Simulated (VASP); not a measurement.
# GaP (F-43m) in VASP: single point with PBE

Aim: the single point of GaP with PBE.

Everything below comes from runs of VASP 6.6.1. Logs are shortened: lines on timing, memory, paths and dates and some standing lists are left out, and cuts for length are marked.

## (1) The cell of the first run

The structure is cubic, space group F-43m (No. 216). Conventional cell: a = 5.506 Å, b = 5.506 Å, c = 5.506 Å, α = 90.00°, β = 90.00°, γ = 90.00°. Ga (site symmetry -43m) has 4 P at 2.38 Å within 3.1 Å. Within 3.1 Å of P (site symmetry -43m) lie 4 Ga at 2.38 Å.

## (2) Single point, PBE

Input file INCAR:

```
SYSTEM = GaP
PREC     = Accurate       ! precision mode
ENCUT    = 500            ! plane-wave cutoff, eV
EDIFF    = 1E-6           ! SCF threshold, eV
ISMEAR   = 0              ! smearing method
SIGMA    = 0.1            ! smearing width, eV
LREAL    = .FALSE.        ! projectors in reciprocal space
LASPH    = .TRUE.         ! aspherical terms in the spheres
NELM     = 120            ! most SCF steps
ALGO     = Normal         ! electronic algorithm
ISIF     = 2              ! what is computed and relaxed
LWAVE    = .FALSE.        ! write WAVECAR
LCHARG   = .FALSE.        ! write CHGCAR
GGA      = PE             ! functional
NBANDS   = 26             ! bands
GGA_COMPAT= .FALSE.
```

Input file KPOINTS:

```
Automatic mesh
0
G
  6 4 6
  0 0 0
```

Input file POSCAR:

```
GaP
1.0
    3.8933074586      0.0000000000      0.0000000000
    0.0000000000      5.5059682105      0.0000000000
    0.0000000000      0.0000000000      3.8933074586
Ga P
2 2
Direct
    0.0000000000      0.0000000000      0.0000000000
    0.5000000000      0.5000000000      0.5000000000
    0.0000000000      0.2500000000      0.5000000000
    0.5000000000      0.7500000000      0.0000000000
```

Potentials or basis: VASP PAW PBE potentials, release 64 (Ga_d, P).

Launch:

```bash
cat potpaw_PBE.64/Ga_d/POTCAR potpaw_PBE.64/P/POTCAR > POTCAR
mpirun -np 1 vasp_std > vasp.out
```

OUTCAR:

```text
SYSTEM = GaP
   PREC = Accurate
   ENCUT = 500
   EDIFF = 1E-6
   ISMEAR = 0
   LREAL = .FALSE.
   LASPH = .TRUE.
   NELM = 120
   ISIF = 2
   GGA = PE

 ion  position               nearest neighbor table
   1  0.000  0.000  0.000-   3 2.38   4 2.38   3 2.38   4 2.38
   2  0.500  0.500  0.500-   3 2.38   4 2.38   4 2.38   3 2.38
   3  0.000  0.250  0.500-   1 2.38   2 2.38   1 2.38   2 2.38
   4  0.500  0.750  0.000-   1 2.38   2 2.38   2 2.38   1 2.38

  LATTYP: Found a simple tetragonal cell.
 ALAT       =     3.8933074586
 C/A-ratio  =     1.4142135624

  Lattice vectors:

 A1 = (  -3.8933074586,   0.0000000000,   0.0000000000)
 A2 = (   0.0000000000,   0.0000000000,   3.8933074586)
 A3 = (   0.0000000000,   5.5059682105,   0.0000000000)

Analysis of symmetry for initial positions (statically):
=====================================================================
 Subroutine PRICEL returns following result:

  LATTYP: Found a face centered cubic cell.
 ALAT       =     5.5059682105

  Lattice vectors:

 A1 = (  -1.9466537293,   2.7529841053,   1.9466537293)
 A2 = (   0.0000000000,   0.0000000000,   3.8933074586)
 A3 = (   1.9466537293,   2.7529841052,   1.9466537293)

   2 primitive cells build up your supercell.

 Routine SETGRP: Setting up the symmetry group for a
 simple tetragonal supercell.

 Subroutine GETGRP returns: Found  8 space group operations
 (whereof  8 operations were pure point group operations)
 out of a pool of 16 trial point group operations.

The static configuration has the point symmetry D_2d.

Analysis of symmetry for dynamics (positions and initial velocities):
=====================================================================
 Subroutine PRICEL returns following result:

  LATTYP: Found a face centered cubic cell.
 ALAT       =     5.5059682105

  Lattice vectors:

 A1 = (  -1.9466537293,   2.7529841053,   1.9466537293)
 A2 = (   0.0000000000,   0.0000000000,   3.8933074586)
 A3 = (   1.9466537293,   2.7529841052,   1.9466537293)

   2 primitive cells build up your supercell.

 Routine SETGRP: Setting up the symmetry group for a
 simple tetragonal supercell.

 Subroutine GETGRP returns: Found  8 space group operations
 (whereof  8 operations were pure point group operations)
 out of a pool of 16 trial point group operations.

The dynamic configuration has the point symmetry D_2d.

 Subroutine INISYM returns: Found  8 space group operations
 (whereof  8 operations are pure point group operations),
 and found     2 'primitive' translations

----------------------------------------------------------------------------------------

                                     Primitive cell

  volume of cell :      41.7293

  direct lattice vectors                    reciprocal lattice vectors
    -1.946653729  2.752984105  1.946653729    -0.256851022  0.181621099  0.000000000
     0.000000000  0.000000000  3.893307459    -0.000000000 -0.181621099  0.256851022
     1.946653729  2.752984105  1.946653729     0.256851022  0.181621099  0.000000000

  length of vectors
     3.893307459  3.893307459  3.893307459     0.314576972  0.314576972  0.314576972

  position of ions in fractional coordinates (direct lattice)
     0.000000000  0.000000000  0.000000000
     0.250000000  0.250000000  0.250000000

  ion indices of the primitive-cell ions
   primitive index   ion index
                 1           1
                 2           3

----------------------------------------------------------------------------------------

 KPOINTS: Automatic mesh

Automatic generation of k-mesh.
 Grid dimensions read from file:
 generate k-points for:    6    4    6

 Generating k-lattice:

  Cartesian coordinates                     Fractional coordinates (reciprocal lattice)
     0.042808504  0.000000000  0.000000000     0.166666667  0.000000000  0.000000000
     0.000000000  0.045405275  0.000000000     0.000000000  0.250000000  0.000000000
     0.000000000  0.000000000  0.042808504     0.000000000  0.000000000  0.166666667

  Length of vectors
     0.042808504  0.045405275  0.042808504

  Shift w.r.t. Gamma in fractional coordinates (k-lattice)
     0.000000000  0.000000000  0.000000000

 Subroutine IBZKPT returns following result:
 ===========================================

 Found     30 irreducible k-points:

 Following reciprocal coordinates:
            Coordinates               Weight
  0.000000  0.000000  0.000000      1.000000
  0.166667  0.000000  0.000000      4.000000
  0.333333  0.000000  0.000000      4.000000
  0.500000  0.000000  0.000000      2.000000
  0.000000  0.250000  0.000000      2.000000
  0.166667  0.250000  0.000000      8.000000
[... 16 lines left out ...]
  0.500000  0.000000  0.333333      4.000000
  0.333333  0.250000  0.333333      8.000000
 [... further k-points ...]
   k-points           NKPTS =     30   k-points in BZ     NKDIM =     30   number of bands    NBANDS=     26
   number of dos      NEDOS =    301   number of ions     NIONS =      4
   total plane-waves  NPLWV =  31360
   dimension x,y,z NGX =    28 NGY =   40 NGZ =   28
   dimension x,y,z NGXF=    56 NGYF=   80 NGZF=   56
   ions per type =               2   2
   NGX,Y,Z   is equivalent  to a cutoff of  11.96, 12.08, 11.96 a.u.
   NGXF,Y,Z  is equivalent  to a cutoff of  23.91, 24.16, 23.91 a.u.
 SYSTEM =  GaP
   PREC   = accura    normal or accurate (medium, high low for compatibility)
   ISTART =      0    job   : 0-new  1-cont  2-samecut
   ICHARG =      2    charge: 1-file 2-atom 10-const
   ISPIN  =      1    spin polarized calculation?
   LNONCOLLINEAR =      F non collinear calculations
   LSORBIT =      F    spin-orbit coupling
   LASPH  =      T    aspherical Exc in radial PAW
   ENCUT  =  500.0 eV  36.75 Ry    6.06 a.u.   7.10 10.04  7.10*2*pi/ulx,y,z
   NELM   =    120;   NELMIN=  2; NELMDL= -5     # of ELM steps
   EDIFF  = 0.1E-05   stopping-criterion for ELM
   LREAL  =      F    real-space projection
   EDIFFG = 0.1E-04   stopping-criterion for IOM
   NSW    =      0    number of steps for IOM
   IBRION =     -1    ionic relax: 0-MD 1-quasi-New 2-CG
   NFREE  =      0    steps in history (QN), initial steepest desc. (CG)
   ISIF   =      2    stress and relaxation
   ISYM   =      2    0-nonsym 1-usesym 2-fastsym
   POTIM  = 0.5000    time-step for ionic-motion
   TEBEG  =    0.0;   TEEND  =   0.0 temperature during run
   PSTRESS=    0.0 pullay stress
   NELECT =      36.0000    total number of electrons
   NUPDOWN=      -1.0000    fix difference up-down
   EMIN   =  10.00;   EMAX   =-10.00  energy-range for DOS
   EFERMI =   0.00;   METHOD = LEGACY
   ISMEAR =     0;   SIGMA  =   0.10  broadening in eV -4-tet -1-fermi 0-gaus
   EFERMI_NEDOS =   21; number of points for ismear=-14 and -15
   IALGO  =     38    algorithm
   IMIX   =      4    mixing-type and parameters
     AMIX     =   0.40;   BMIX     =  1.00
     AMIX_MAG =   1.60;   BMIX_MAG =  1.00
  volume/ion in A,a.u.               =      20.86       140.80
  Fermi-wavevector in a.u.,A,eV,Ry     =   1.236949  2.337496 20.817513  1.530044
  Thomas-Fermi vector in A             =   2.371537
   LORBIT       =      0    0 simple, 1 ext, 2 COOP (PROOUT), +10 PAW based schemes
   GGA     = PE    functional components
   LHFCALC =     F    Hartree Fock is set to
   AEXX    =    0.0000 exact exchange contribution
   IVDW    =     0    specifies the selected vdW correction
   LEPSILON=     F    determine dielectric tensor
   LRPA    =     F    only Hartree local field effects (RPA)
 non-spin polarized calculation
 Gauss-broadening in eV      SIGMA  =   0.10
  energy-cutoff  :      500.00
  volume of cell :       83.46
 maximum number of plane-waves:      2142
   NGX = 15   NGY = 21   NGZ = 15

 number of electron      35.9999975 magnetization

 Free energy of the ion-electron system (eV)
  ---------------------------------------------------
  ext. energy  EPLUGINS =         0.00000000
  ---------------------------------------------------
  free energy    TOTEN  =       -18.24452369 eV

  energy without entropy =      -18.24452369  energy(sigma->0) =      -18.24452369

 E-fermi :   4.8043     XC(G=0):  -9.6946

 val. band max:        4.3487703926   @ k =   0.0000   0.0000   0.0000
 cond. band min:       5.9242884463   @ k =   0.0000   0.0000   0.0000
 fundamental gap:      1.5755180537
 Fermi energy:         4.8043019954

 k-point     1 :       0.0000    0.0000    0.0000
  band No.  band energies     occupation
      1     -10.2614      2.00000
      2     -10.1560      2.00000
      3     -10.1560      2.00000
      4     -10.1555      2.00000
      5     -10.0972      2.00000
      6     -10.0972      2.00000
[... 18 lines left out ...]
     25      13.0251      0.00000
     26      14.0928      0.00000

 k-point     2 :       0.1667    0.0000    0.0000
  band No.  band energies     occupation
      1     -10.2540      2.00000
      2     -10.1705      2.00000
      3     -10.1519      2.00000
      4     -10.1488      2.00000
      5     -10.1070      2.00000
      6     -10.1009      2.00000
[... 18 lines left out ...]
     25      13.0567      0.00000
     26      13.2917      0.00000

 k-point     3 :       0.3333    0.0000    0.0000
  band No.  band energies     occupation
      1     -10.2392      2.00000
      2     -10.1997      2.00000
      3     -10.1406      2.00000
      4     -10.1370      2.00000
      5     -10.1210      2.00000
      6     -10.1112      2.00000
[... 18 lines left out ...]
     25      11.6127      0.00000
     26      11.9954      0.00000

 k-point     4 :       0.5000    0.0000    0.0000
  band No.  band energies     occupation
      1     -10.2233      2.00000
      2     -10.2233      2.00000
      3     -10.1294      2.00000
      4     -10.1294      2.00000
      5     -10.1257      2.00000
      6     -10.1257      2.00000
[... 18 lines left out ...]
     25      10.5410      0.00000
     26      10.5410      0.00000

 k-point     5 :       0.0000    0.2500    0.0000
  band No.  band energies     occupation
      1     -10.2488      2.00000
      2     -10.1751      2.00000
      3     -10.1478      2.00000
      4     -10.1478      2.00000
      5     -10.1062      2.00000
      6     -10.1062      2.00000
[... 18 lines left out ...]
     25      12.4562      0.00000
     26      13.1462      0.00000

 k-point     6 :       0.1667    0.2500    0.0000
  band No.  band energies     occupation
      1     -10.2433      2.00000
      2     -10.1828      2.00000
      3     -10.1466      2.00000
      4     -10.1455      2.00000
      5     -10.1143      2.00000
      6     -10.1098      2.00000
[... 427 lines left out ...]
 k-point    21 :       0.5000    0.5000    0.1667
  band No.  band energies     occupation
      1     -10.2305      2.00000
      2     -10.2305      2.00000
      3     -10.1308      2.00000
      4     -10.1308      2.00000
      5     -10.1252      2.00000
      6     -10.1252      2.00000
[... 18 lines left out ...]
     25      12.5166      0.00000
     26      12.5166      0.00000

 k-point    22 :       0.3333    0.0000    0.3333
  band No.  band energies     occupation
      1     -10.2491      2.00000
      2     -10.2400      2.00000
      3     -10.1143      2.00000
      4     -10.1125      2.00000
      5     -10.1119      2.00000
      6     -10.1014      2.00000
[... 18 lines left out ...]
     25      12.4247      0.00000
     26      12.4252      0.00000

 k-point    23 :       0.5000    0.0000    0.3333
  band No.  band energies     occupation
      1     -10.2527      2.00000
      2     -10.2527      2.00000
      3     -10.1062      2.00000
      4     -10.1062      2.00000
      5     -10.1030      2.00000
      6     -10.1030      2.00000
[... 18 lines left out ...]
     25      13.7829      0.00000
     26      13.7831      0.00000

 k-point    24 :       0.3333    0.2500    0.3333
  band No.  band energies     occupation
      1     -10.2432      2.00000
      2     -10.2354      2.00000
      3     -10.1211      2.00000
      4     -10.1182      2.00000
      5     -10.1137      2.00000
      6     -10.1074      2.00000
[... 18 lines left out ...]
     25      12.2154      0.00000
     26      12.3603      0.00000

 [... further k-points ...]

------------------------ aborting loop because EDIFF is reached ----------------------------------------

  FORCE on cell =-STRESS in cart. coord.  units (eV):
  Direction    XX          YY          ZZ          XY          YZ          ZX
  --------------------------------------------------------------------------------------
  -------------------------------------------------------------------------------------
  Total        0.0012244     -0.0736272      0.0012244      0.0000000      0.0000000      0.0000000
  in kB        0.0235056     -1.4134415      0.0235056      0.0000000      0.0000000      0.0000000
  external PRESSURE =      -0.4554767 kB  Pullay stress =       0.0000000 kB

 VOLUME and BASIS-vectors are now :
 -----------------------------------------------------------------------------
  energy-cutoff  :      500.00
  volume of cell :       83.46
      direct lattice vectors                 reciprocal lattice vectors
     3.893307459  0.000000000  0.000000000     0.256851022  0.000000000  0.000000000
     0.000000000  5.505968210  0.000000000     0.000000000  0.181621099  0.000000000
     0.000000000  0.000000000  3.893307459     0.000000000  0.000000000  0.256851022

 POSITION                                       TOTAL-FORCE (eV/Angst)
 -----------------------------------------------------------------------------------
      0.00000      0.00000      0.00000        -0.000000      0.000000      0.000000
      1.94665      2.75298      1.94665         0.000000      0.000000      0.000000
      0.00000      1.37649      1.94665        -0.000000     -0.000000     -0.000000
      1.94665      4.12948      0.00000        -0.000000     -0.000000     -0.000000
 -----------------------------------------------------------------------------------
    total drift:                                0.000000     -0.000003      0.000000

  FREE ENERGIE OF THE ION-ELECTRON SYSTEM (eV)
  ---------------------------------------------------
  free  energy   TOTEN  =       -18.2445236931 eV

  energy  without entropy=      -18.2445236931  energy(sigma->0) =      -18.24452369
```

Run time: 21 s. Hardware: 1 thread of Intel Xeon 8481C, shared host; peak memory 0.2 GiB.

What came out:

```yaml
Free_energy: -18.2445 eV
Pressure: 0.0 GPa
Band_gap_on_the_k_mesh: 1.58 eV
```

Levels at points of the mesh, in eV from the valence-band top:
```csv
k point,band 15,band 16,band 17,band 18,band 19,band 20,band 21,band 22
"(0.00, 0.00, 0.00)",-2.58,0.00,0.00,0.00,1.58,1.72,1.85,3.89
"(0.50, 0.00, 0.00)",-3.26,-3.26,-1.15,-1.15,3.11,3.11,5.62,5.62
"(0.00, 0.50, 0.00)",-1.61,-1.61,-1.61,-1.61,2.21,2.21,3.65,3.65
"(0.50, 0.50, 0.00)",-1.07,-1.07,-1.07,-1.07,1.58,1.58,4.73,4.73
"(0.50, 0.00, 0.50)",-2.58,-2.58,-2.58,-2.58,1.72,1.72,1.85,1.85
"(0.50, 0.50, 0.50)",-3.43,-3.43,-3.28,-3.28,4.70,4.70,4.73,4.73
```
